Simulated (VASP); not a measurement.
# Si3As (Fm-3m) in VASP: a series of runs, part 2 of 2

VASP 6.6.1.

### Step 6. Single point, PBE

INCAR

```
SYSTEM = Si3As
ALGO     = Fast           ! electronic algorithm
EDIFF    = 1E-7           ! SCF threshold, eV
ENCUT    = 520            ! plane-wave cutoff, eV
GGA      = PE             ! functional
ISIF     = 2              ! what is computed and relaxed
ISMEAR   = 0              ! smearing method
LASPH    = .TRUE.         ! aspherical terms in the spheres
LCHARG   = .FALSE.        ! write CHGCAR
LREAL    = .FALSE.        ! projectors in reciprocal space
LWAVE    = .FALSE.        ! write WAVECAR
NBANDS   = 16             ! bands
NELM     = 80             ! most SCF steps
PREC     = Accurate       ! precision mode
SIGMA    = 0.1            ! smearing width, eV
```

KPOINTS

```
k-points
0
G
  6 6 6
  0 0 0
```

POSCAR

```
Si3As
1.0
    0.0000000000      3.1815911343      3.1815911343
    3.1815911343      0.0000000000      3.1815911343
    3.1815911343      3.1815911343      0.0000000000
Si As
3 1
Direct
    0.2500000000      0.2500000000      0.2500000000
    0.5000000000      0.5000000000      0.5000000000
    0.7500000000      0.7500000000      0.7500000000
    0.0000000000      0.0000000000      0.0000000000
```

Potentials or basis: VASP PAW PBE potentials, release 64 (Si, As).

Started as:

```bash
$ cat potpaw_PBE.64/Si/POTCAR potpaw_PBE.64/As/POTCAR > POTCAR
$ mpirun -np 1 vasp_std > vasp.out
```

OUTCAR:

```text
SYSTEM = Si3As
   EDIFF = 1E-7
   ENCUT = 520
   GGA = PE
   ISIF = 2
   ISMEAR = 0
   LASPH = .TRUE.
   LREAL = .FALSE.
   NELM = 80
   PREC = Accurate

 ion  position               nearest neighbor table
   1  0.250  0.250  0.250-   4 2.76   4 2.76   4 2.76   2 2.76   4 2.76   2 2.76   2 2.76   2 2.76

   2  0.500  0.500  0.500-   1 2.76   1 2.76   1 2.76   1 2.76   3 2.76   3 2.76   3 2.76   3 2.76

[... 497 lines left out ...]
  FORCE on cell =-STRESS in cart. coord.  units (eV):
  Direction    XX          YY          ZZ          XY          YZ          ZX
  --------------------------------------------------------------------------------------
  -------------------------------------------------------------------------------------
  Total        0.0202018      0.0202018      0.0202018      0.0000000     -0.0000000      0.0000000
  in kB        0.5025007      0.5025007      0.5025007      0.0000000     -0.0000000      0.0000000
  external PRESSURE =       0.5025007 kB  Pullay stress =       0.0000000 kB

 VOLUME and BASIS-vectors are now :
 -----------------------------------------------------------------------------
  energy-cutoff  :      520.00
  volume of cell :       64.41
      direct lattice vectors                 reciprocal lattice vectors
     0.000000000  3.181591134  3.181591134    -0.157154071  0.157154071  0.157154071
     3.181591134  0.000000000  3.181591134     0.157154071 -0.157154071  0.157154071
     3.181591134  3.181591134  0.000000000     0.157154071  0.157154071 -0.157154071

 POSITION                                       TOTAL-FORCE (eV/Angst)
 -----------------------------------------------------------------------------------
      1.59080      1.59080      1.59080        -0.000000     -0.000000     -0.000000
      3.18159      3.18159      3.18159        -0.000000      0.000000     -0.000000
      4.77239      4.77239      4.77239         0.000000      0.000000      0.000000
      0.00000      0.00000      0.00000        -0.000000      0.000000     -0.000000
 -----------------------------------------------------------------------------------
    total drift:                                0.000000      0.000000      0.000000

  FREE ENERGIE OF THE ION-ELECTRON SYSTEM (eV)
  ---------------------------------------------------
  free  energy   TOTEN  =       -18.7873763211 eV

  energy  without entropy=      -18.7787004003  energy(sigma->0) =      -18.78303836
```

OSZICAR:

```text
N       E                     dE             d eps       ncg     rms          rms(c)
DAV:   1     0.252483739530E+02    0.25248E+02   -0.66014E+03   512   0.885E+02
DAV:   2    -0.174532588774E+02   -0.42702E+02   -0.39922E+02   712   0.126E+02
DAV:   3    -0.188452306979E+02   -0.13920E+01   -0.13854E+01   648   0.201E+01
DAV:   4    -0.188521656675E+02   -0.69350E-02   -0.69338E-02   640   0.187E+00
DAV:   5    -0.188522117241E+02   -0.46057E-04   -0.46055E-04   648   0.135E-01    0.447E+00
RMM:   6    -0.188025243021E+02    0.49687E-01   -0.37869E-02   514   0.790E-01    0.257E+00
RMM:   7    -0.187882691659E+02    0.14255E-01   -0.26108E-02   532   0.750E-01    0.425E-01
RMM:   8    -0.187873481037E+02    0.92106E-03   -0.27548E-03   546   0.314E-01    0.119E-01
RMM:   9    -0.187873745203E+02   -0.26417E-04   -0.30104E-04   586   0.117E-01    0.467E-02
RMM:  10    -0.187873780185E+02   -0.34983E-05   -0.58012E-05   566   0.511E-02    0.105E-02
RMM:  11    -0.187873778362E+02    0.18232E-06   -0.12294E-05   597   0.231E-02    0.141E-02
RMM:  12    -0.187873779440E+02   -0.10779E-06   -0.20032E-06   595   0.101E-02    0.148E-02
RMM:  13    -0.187873776244E+02    0.31963E-06   -0.26210E-07   454   0.380E-03    0.142E-02
RMM:  14    -0.187873781955E+02   -0.57111E-06   -0.13158E-07   397   0.185E-03    0.288E-02
RMM:  15    -0.187873762711E+02    0.19244E-05   -0.43128E-07   544   0.335E-03    0.310E-02
RMM:  16    -0.187873763211E+02   -0.49965E-07   -0.30020E-08   295   0.105E-03
   1 F= -.18787376E+02 E0= -.18783038E+02  d E =-.867592E-02
```

stdout:

```text
POSCAR found type information on POSCAR SiAs
 POSCAR found :  2 types and       4 ions
 scaLAPACK will be used
 LDA part: xc-table for (Slater+PW92), standard interpolation
 POSCAR, INCAR and KPOINTS ok, starting setup
 FFT: planning ... GRIDC
 FFT: planning ... GRID_SOFT
 FFT: planning ... GRID
 WAVECAR not read
 entering main loop
```

It took 33 s on 1 thread of Oxide Virtual Turin-like, shared host; peak memory 0.17 GiB.

Results:

```yaml
Free_energy: -18.7874 eV
Pressure: 0.1 GPa
Band_gap_on_the_k_mesh: zero (an odd number of electrons rules out a gap without spin polarisation)
```

Caveat: an odd number of electrons without spin polarisation forces a metal; a magnetic or distorted state may lie lower.

### Step 7. The runs side by side

| task | cell | k mesh | cutoff (eV) | gap on the mesh (eV) | pressure (GPa) |
| --- | --- | --- | --- | --- | --- |
| single point | a = 4.499 Å, angles 60.0°, 4 atoms | 6 × 6 × 6 | 520 | none | 0.1 |
| relaxation of cell and atoms | relaxed from a = 4.499 Å, angles 60.0°, 4 atoms | 12 × 12 × 12 | 600 | - | 0.0 |
| single point | a = 4.442 Å, angles 60.0°, 4 atoms | 4 × 4 × 4 | 520 | none | 0.3 |
| single point | a = 4.893 Å, angles 60.0°, 4 atoms | 4 × 4 × 4 | 520 | none | -14.8 |

Alike in all rows: level PBE; potentials or basis VASP PAW PBE potentials, release 64 (Si, As); no spin polarisation; smearing gaussian 0.1 eV.

Caveats: some runs use coarse meshes; an odd number of electrons without spin polarisation forces a metal (at least some runs); a magnetic or distorted state may lie lower (at least some runs); the highest band is partly filled, so the run has too few bands (at least some runs).

Total energies depend on the potentials used, so only differences within one code and one set of settings carry meaning.
